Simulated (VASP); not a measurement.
# W (Fm-3m) in VASP: further runs, part 2 of 2

VASP 6.6.1. Earlier steps stand in the parts before.

## 3. Elastic constants, LDA

Input file INCAR:

```
SYSTEM = W
  PREC = Accurate
  ENCUT = 600
  EDIFF = 1E-8
  ISMEAR = -1
  SIGMA = 0.05
  LREAL = .FALSE.
  LASPH = .TRUE.
  NELM = 100
  ALGO = Normal
  ISIF = 3
  LWAVE = .FALSE.
  LCHARG = .FALSE.
  GGA = CA
  IBRION = 6
  NFREE = 2
  POTIM = 0.015
  NSW = 1
```

Input file KPOINTS:

```
Automatic mesh
0
G
  8 8 8
  0 0 0
```

Input file POSCAR:

```
W
1.0
    0.0000000000      2.0300000000      2.0300000000
    2.0300000000      0.0000000000      2.0300000000
    2.0300000000      2.0300000000      0.0000000000
W
1
Direct
    0.0000000000      0.0000000000      0.0000000000
```

Potentials or basis: VASP PAW LDA potentials, release 64 (W_sv).

Command:

```console
cat potpaw_LDA.64/W_sv/POTCAR > POTCAR
mpirun -np 1 vasp_std > vasp.out
```

OUTCAR:

```text
SYSTEM = W
   PREC = Accurate
   ENCUT = 600
   EDIFF = 1E-8
   ISMEAR = -1
   LREAL = .FALSE.
   LASPH = .TRUE.
   NELM = 100
   ISIF = 3
   GGA = CA
   IBRION = 6
   NFREE = 2
   POTIM = 0.015
   NSW = 1

 ion  position               nearest neighbor table
   1  0.000  0.000  0.000-

  LATTYP: Found a face centered cubic cell.
 ALAT       =     4.0600000000

  Lattice vectors:

 A1 = (   0.0000000000,   2.0300000000,   2.0300000000)
 A2 = (   2.0300000000,   0.0000000000,   2.0300000000)
 A3 = (   2.0300000000,   2.0300000000,   0.0000000000)

Analysis of symmetry for initial positions (statically):
=====================================================================
 Subroutine PRICEL returns:
 Original cell was already a primitive cell.

 Routine SETGRP: Setting up the symmetry group for a
 face centered cubic supercell.

 Subroutine GETGRP returns: Found 48 space group operations
 (whereof 48 operations were pure point group operations)
 out of a pool of 48 trial point group operations.

The static configuration has the point symmetry O_h .

Analysis of symmetry for dynamics (positions and initial velocities):
=====================================================================
 Subroutine PRICEL returns:
 Original cell was already a primitive cell.

 Routine SETGRP: Setting up the symmetry group for a
 face centered cubic supercell.

 Subroutine GETGRP returns: Found 48 space group operations
 (whereof 48 operations were pure point group operations)
 out of a pool of 48 trial point group operations.

The dynamic configuration has the point symmetry O_h .

 Subroutine INISYM returns: Found 48 space group operations
[... 683 lines left out ...]
  band No.  band energies     occupation
      1     -63.1969      2.00000
      2     -27.0963      2.00000
      3     -27.0963      2.00000
      4     -27.0963      2.00000
      5       1.2862      2.00000
      6       9.5139      1.99991
      7       9.5139      1.99991
      8       9.5139      1.99991
      9      12.5169      0.00000
     10      12.5169      0.00000
     11      22.9367      0.00000
[... 350 lines left out ...]
  FREE ENERGIE OF THE ION-ELECTRON SYSTEM (eV)
  ---------------------------------------------------
  free  energy   TOTEN  =       -13.5752538100 eV

  energy  without entropy=      -13.5616739131  energy(sigma->0) =      -13.56846386

 INTERNAL STRAIN TENSORS FROM STRAINED CELLS
 ============================================

 INTERNAL STRAIN TENSOR FOR ION    1 for displacements in x,y,z  (eV/Angst):
          X           Y           Z          XY          YZ          ZX
  --------------------------------------------------------------------------------
  x     0.00000     0.00000    -0.00000     0.00000     0.00000     0.00000
  y     0.00000     0.00000     0.00000     0.00000     0.00000     0.00000
  z    -0.00000    -0.00000    -0.00000    -0.00000    -0.00000     0.00000

 INTERNAL STRAIN TENSORS FROM DISPLACED ATOMS
 ============================================

 INTERNAL STRAIN TENSOR FOR ION    1 for displacements in x,y,z  (eV/Angst):
          X           Y           Z          XY          YZ          ZX
  --------------------------------------------------------------------------------
  x     0.00000     0.00000     0.00000     0.00000     0.00000     0.00000
  y     0.00000     0.00000     0.00000     0.00000     0.00000     0.00000
  z     0.00000     0.00000     0.00000     0.00000     0.00000     0.00000

 Eigenvectors and eigenvalues of the dynamical matrix
 ----------------------------------------------------

   1 f/i=    0.000000 THz     0.000000 2PiTHz    0.000000 cm-1     0.000000 meV
             X         Y         Z           dx          dy          dz
      0.000000  0.000000  0.000000     0.933346   -0.358979    0.000000

   2 f/i=    0.000000 THz     0.000000 2PiTHz    0.000000 cm-1     0.000000 meV
             X         Y         Z           dx          dy          dz
      0.000000  0.000000  0.000000    -0.358979   -0.933346    0.000000

   3 f/i=    0.000000 THz     0.000000 2PiTHz    0.000000 cm-1     0.000000 meV
             X         Y         Z           dx          dy          dz
      0.000000  0.000000  0.000000     0.000000    0.000000    1.000000

--------------------------------------------------------------------------------------------------------

 ELASTIC MODULI CONTR FROM IONIC RELAXATION (kBar)
 Direction    XX          YY          ZZ          XY          YZ          ZX
 --------------------------------------------------------------------------------
 XX           0.0000      0.0000      0.0000      0.0000      0.0000      0.0000
 YY           0.0000      0.0000      0.0000      0.0000      0.0000      0.0000
 ZZ           0.0000      0.0000      0.0000      0.0000      0.0000      0.0000
 XY           0.0000      0.0000      0.0000      0.0000      0.0000      0.0000
 YZ           0.0000      0.0000      0.0000      0.0000      0.0000      0.0000
 ZX           0.0000      0.0000      0.0000      0.0000      0.0000      0.0000
 --------------------------------------------------------------------------------

 TOTAL ELASTIC MODULI (kBar)
 Direction    XX          YY          ZZ          XY          YZ          ZX
 --------------------------------------------------------------------------------
 XX          35.3803   3918.5255   3918.5255     -0.0000      0.0000     -0.0000
 YY        3918.5255     35.3803   3918.5255     -0.0000     -0.0000      0.0000
 ZZ        3918.5255   3918.5255     35.3803      0.0000      0.0000     -0.0000
 XY          -0.0000     -0.0000      0.0000  -1444.6838      0.0000      0.0000
 YZ           0.0000     -0.0000      0.0000      0.0000  -1444.6838      0.0000
 ZX          -0.0000      0.0000     -0.0000      0.0000      0.0000  -1444.6838
 --------------------------------------------------------------------------------
```

OSZICAR:

```text
N       E                     dE             d eps       ncg     rms          rms(c)
DAV:   1     0.871823241642E+02    0.87182E+02   -0.85310E+03   638   0.155E+03
DAV:   2    -0.121728940101E+02   -0.99355E+02   -0.96666E+02   704   0.373E+02
DAV:   3    -0.142619222066E+02   -0.20890E+01   -0.20485E+01   713   0.503E+01
[... 166 lines left out ...]
DAV:   4    -0.135752532885E+02    0.37163E-04   -0.21595E-04   668   0.193E-01    0.320E-03
DAV:   5    -0.135752537074E+02   -0.41894E-06   -0.52888E-06   686   0.291E-02    0.143E-03
DAV:   6    -0.135752537613E+02   -0.53901E-07   -0.10468E-07   691   0.406E-03    0.509E-04
DAV:   7    -0.135752538008E+02   -0.39411E-07   -0.40242E-09   414   0.105E-03    0.422E-05
DAV:   8    -0.135752538100E+02   -0.92357E-08   -0.57520E-10   328   0.372E-04
  15 F= -.13575254E+02 E0= -.13568464E+02  d E =-.135799E-01
```

stdout:

```text
POSCAR found type information on POSCAR W
 POSCAR found :  1 types and       1 ions
 scaLAPACK will be used
 LDA part: xc-table for (Slater(with rela. corr.)+CA(PZ))
 , standard interpolation
 POSCAR, INCAR and KPOINTS ok, starting setup
 FFT: planning ... GRIDC
 FFT: planning ... GRID_SOFT
 FFT: planning ... GRID
 WAVECAR not read
 entering main loop
 Found     1 degrees of freedom:
 Adding 6 more for cell shape distortion
 Finite differences POTIM= 0.01500 DOF=   7
 bond charge predicted
 Finite differences progress:
 bond charge predicted
 Finite differences progress:
 bond charge predicted
 Finite differences progress:
 bond charge predicted
 Finite differences progress:
 bond charge predicted
 Finite differences progress:
 bond charge predicted
 Finite differences progress:
 bond charge predicted
 Finite differences progress:
 bond charge predicted
 Finite differences progress:
 bond charge predicted
 Finite differences progress:
 bond charge predicted
 Finite differences progress:
 bond charge predicted
 Finite differences progress:
 bond charge predicted
 Finite differences progress:
 bond charge predicted
 Finite differences progress:
 bond charge predicted
 Finite differences progress:
```

It took 3.3 min on 1 thread of Intel Xeon 8259CL, shared host; peak memory 0.18 GiB.

Results:

- Elastic constants C11, C12, C44: -12, 376, -144 GPa
- Voigt bulk modulus: 246 GPa

Elastic tensor in Voigt notation (GPa, in the Cartesian axes of the cell as first typed):
```
 -12  376  376    0    0    0
 376  -12  376    0    0    0
 376  376  -12    0    0    0
   0    0    0 -144    0    0
   0    0    0    0 -144    0
   0    0    0    0    0 -144
```

Clamped-ion elastic tensor (GPa):
```
 -12  376  376    0    0    0
 376  -12  376    0    0    0
 376  376  -12    0    0    0
   0    0    0 -144    0    0
   0    0    0    0 -144    0
   0    0    0    0    0 -144
```

Pressure term: the cell is under a tension of 15.9 GPa (a pressure of −15.9 GPa), the mean of the first three numbers on OUTCAR's first "in kB" line. With IBRION = 6, VASP's tables follow a convention in which the nine constants of the upper-left block (C11, C12, …, C33) lack the cell's pressure, while stability, moduli and sound speeds follow from the slopes of stress against strain, which include it. So 15.9 GPa was taken from those nine, and the others, such as C44, are unchanged. That makes C11 −12 GPa in place of 4, and the Voigt bulk modulus 246 GPa in place of 262. The table in the OUTCAR excerpt is as VASP printed it.

Caveat: the cell is under stress, which shifts elastic constants; the elastic tensor has a negative eigenvalue, so either the cell is unstable as it stands or the mesh is too thin; spin-orbit coupling is left out, which moves the levels of the heavy elements.

## 4. Elastic constants, PBE

Input file INCAR:

```
PREC = Accurate
ENCUT = 600
EDIFF = 1E-8
ISMEAR = -1
SIGMA = 0.05
LREAL = F
LASPH = T
NELM = 60
ALGO = Normal
ISIF = 3
LWAVE = F
LCHARG = F
GGA = PE
IBRION = 6
NFREE = 2
POTIM = 0.015
NSW = 1
```

Input file KPOINTS:

```
regular mesh
0
Gamma
  8 8 8
```

POSCAR is that of step 3.

Potentials or basis: VASP PAW PBE potentials, release 64 (W_sv).

Command:

```console
cat potpaw_PBE.64/W_sv/POTCAR > POTCAR
mpirun -np 1 vasp_std > vasp.out
```

OUTCAR:

```text
PREC = Accurate
   ENCUT = 600
   EDIFF = 1E-8
   ISMEAR = -1
   LREAL = F
   LASPH = T
   NELM = 60
   ISIF = 3
   GGA = PE
   IBRION = 6
   NFREE = 2
   POTIM = 0.015
   NSW = 1

 ion  position               nearest neighbor table
   1  0.000  0.000  0.000-

  LATTYP: Found a face centered cubic cell.
 ALAT       =     4.0600000000

  Lattice vectors:

 A1 = (   0.0000000000,   2.0300000000,   2.0300000000)
 A2 = (   2.0300000000,   0.0000000000,   2.0300000000)
 A3 = (   2.0300000000,   2.0300000000,   0.0000000000)

Analysis of symmetry for initial positions (statically):
=====================================================================
 Subroutine PRICEL returns:
 Original cell was already a primitive cell.

 Routine SETGRP: Setting up the symmetry group for a
 face centered cubic supercell.
[... 1082 lines left out ...]

 INTERNAL STRAIN TENSORS FROM DISPLACED ATOMS
 ============================================

 INTERNAL STRAIN TENSOR FOR ION    1 for displacements in x,y,z  (eV/Angst):
          X           Y           Z          XY          YZ          ZX
  --------------------------------------------------------------------------------
  x     0.00000     0.00000     0.00000     0.00000     0.00000     0.00000
  y     0.00000     0.00000     0.00000     0.00000     0.00000     0.00000
  z     0.00000     0.00000     0.00000     0.00000     0.00000     0.00000

 Eigenvectors and eigenvalues of the dynamical matrix
 ----------------------------------------------------

   1 f/i=    0.000000 THz     0.000000 2PiTHz    0.000000 cm-1     0.000000 meV
             X         Y         Z           dx          dy          dz
      0.000000  0.000000  0.000000     1.000000    0.000000    0.000000

   2 f/i=    0.000000 THz     0.000000 2PiTHz    0.000000 cm-1     0.000000 meV
             X         Y         Z           dx          dy          dz
      0.000000  0.000000  0.000000     0.000000    1.000000    0.000000

   3 f/i=    0.000000 THz     0.000000 2PiTHz    0.000000 cm-1     0.000000 meV
             X         Y         Z           dx          dy          dz
      0.000000  0.000000  0.000000     0.000000    0.000000    1.000000

--------------------------------------------------------------------------------------------------------

 ELASTIC MODULI CONTR FROM IONIC RELAXATION (kBar)
 Direction    XX          YY          ZZ          XY          YZ          ZX
 --------------------------------------------------------------------------------
 XX           0.0000      0.0000      0.0000      0.0000      0.0000      0.0000
 YY           0.0000      0.0000      0.0000      0.0000      0.0000      0.0000
 ZZ           0.0000      0.0000      0.0000      0.0000      0.0000      0.0000
 XY           0.0000      0.0000      0.0000      0.0000      0.0000      0.0000
 YZ           0.0000      0.0000      0.0000      0.0000      0.0000      0.0000
 ZX           0.0000      0.0000      0.0000      0.0000      0.0000      0.0000
 --------------------------------------------------------------------------------

 TOTAL ELASTIC MODULI (kBar)
 Direction    XX          YY          ZZ          XY          YZ          ZX
 --------------------------------------------------------------------------------
 XX         186.9964   4067.0851   4067.0851      0.0000      0.0000      0.0000
 YY        4067.0851    186.9964   4067.0851      0.0000     -0.0000      0.0000
 ZZ        4067.0851   4067.0851    186.9964      0.0000     -0.0000      0.0000
 XY           0.0000      0.0000      0.0000  -1437.8863     -0.0000      0.0000
 YZ           0.0000     -0.0000     -0.0000     -0.0000  -1437.8863      0.0000
 ZX           0.0000      0.0000      0.0000      0.0000      0.0000  -1437.8863
 --------------------------------------------------------------------------------
```

stdout:

```text
POSCAR found type information on POSCAR W
 POSCAR found :  1 types and       1 ions
 scaLAPACK will be used
 LDA part: xc-table for (Slater+PW92), standard interpolation
 POSCAR, INCAR and KPOINTS ok, starting setup
 FFT: planning ... GRIDC
 FFT: planning ... GRID_SOFT
 FFT: planning ... GRID
 WAVECAR not read
 entering main loop
 Found     1 degrees of freedom:
 Adding 6 more for cell shape distortion
 Finite differences POTIM= 0.01500 DOF=   7
 bond charge predicted
 Finite differences progress:
 bond charge predicted
 Finite differences progress:
 bond charge predicted
 Finite differences progress:
 bond charge predicted
 Finite differences progress:
 bond charge predicted
 Finite differences progress:
 bond charge predicted
 Finite differences progress:
 bond charge predicted
 Finite differences progress:
 bond charge predicted
 Finite differences progress:
 bond charge predicted
 Finite differences progress:
 bond charge predicted
 Finite differences progress:
 bond charge predicted
 Finite differences progress:
 bond charge predicted
 Finite differences progress:
 bond charge predicted
 Finite differences progress:
 bond charge predicted
 Finite differences progress:
```

It took 4.1 min on 1 thread of Intel Xeon 8259CL, shared host; peak memory 0.19 GiB.

Results:

- Elastic constants C11, C12, C44: 15, 403, -144 GPa
- Voigt bulk modulus: 274 GPa

Elastic tensor in Voigt notation (GPa, in the Cartesian axes of the cell as first typed):
```
  15  403  403    0    0    0
 403   15  403    0    0    0
 403  403   15    0    0    0
   0    0    0 -144    0    0
   0    0    0    0 -144    0
   0    0    0    0    0 -144
```

Clamped-ion elastic tensor (GPa):
```
  15  403  403    0    0    0
 403   15  403    0    0    0
 403  403   15    0    0    0
   0    0    0 -144    0    0
   0    0    0    0 -144    0
   0    0    0    0    0 -144
```

Pressure term: here the cell is under a tension of 3.8 GPa (a pressure of −3.8 GPa), so 3.8 GPa was taken from the nine constants of the upper-left block (C11, C12, …, C33). That makes C11 15 GPa in place of 19, and the Voigt bulk modulus 274 GPa in place of 277. The table in the OUTCAR excerpt is as VASP printed it.

Caveat: the cell is under stress, which shifts elastic constants; the elastic tensor has a negative eigenvalue, so either the cell is unstable as it stands or the mesh is too thin; spin-orbit coupling is left out, which moves the levels of the heavy elements.
